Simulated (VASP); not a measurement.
Runs of VASP 6.6.1 on PaSb. The structure is that of space group P4_2/mmc (No. 131), or close to it. The cells are those of the table. 

```csv
task,potentials or basis,cell,cutoff (eV),gap on the mesh (eV),pressure (GPa),moment (μB)
single point,"VASP PAW LDA potentials, release 64 (Pa, Sb)","a = 5.372, b = 5.372, c = 6.688 Å, 4 atoms",520,none,-5.9,3.75
relaxation of shape and atoms at fixed volume,"VASP PAW LDA potentials, release 64 (Pa, Sb)","relaxed from a = 5.372, b = 5.372, c = 6.688 Å, 4 atoms",600,none,-7.1,3.22
single point,"VASP PAW LDA potentials, release 64 (Pa, Sb)","a = 3.708, b = 3.708, c = 9.342 Å, 4 atoms",520,none,0.3,(b)
single point,"VASP PAW LDA potentials, release 64 (Pa, Sb_d_GW)","a = 3.708, b = 3.708, c = 9.342 Å, 4 atoms",500,none,0.1,(a)
```

Alike in all rows: level LDA; spin collinear; k mesh 4 × 4 × 4; smearing gaussian 0.05 eV.

Question: Estimate the missing entries.

Answer: (a) 1.14; (b) 1.13.

Caveats: some runs use coarse meshes; spin-orbit coupling is left out, which moves the levels of the heavy elements; the cell stands under tension (at least some runs); the highest band is partly filled, so the run has too few bands (at least some runs); a cell axis changed by over 15 % at a fixed basis, so the end point is rough (at least some runs).

A k mesh can miss the band edges, and the runs leave out spin-orbit coupling on Pa, Sb.

A gap of «none» marks levels without a gap at the run's occupations.

The runs don't all hold the same shells in valence.

Wall-clock times with 4 atoms in the input: LDA single point (3 runs), 2.9 to 8.9 min each; LDA cell relaxation, 98 min. They ran on one MPI rank of various AMD EPYC and Intel Xeon processors. Launch command: `mpirun -np 1 vasp_std > vasp.out`. This isn't a like-for-like benchmark. The hosts were shared with other jobs, which can slow a run.
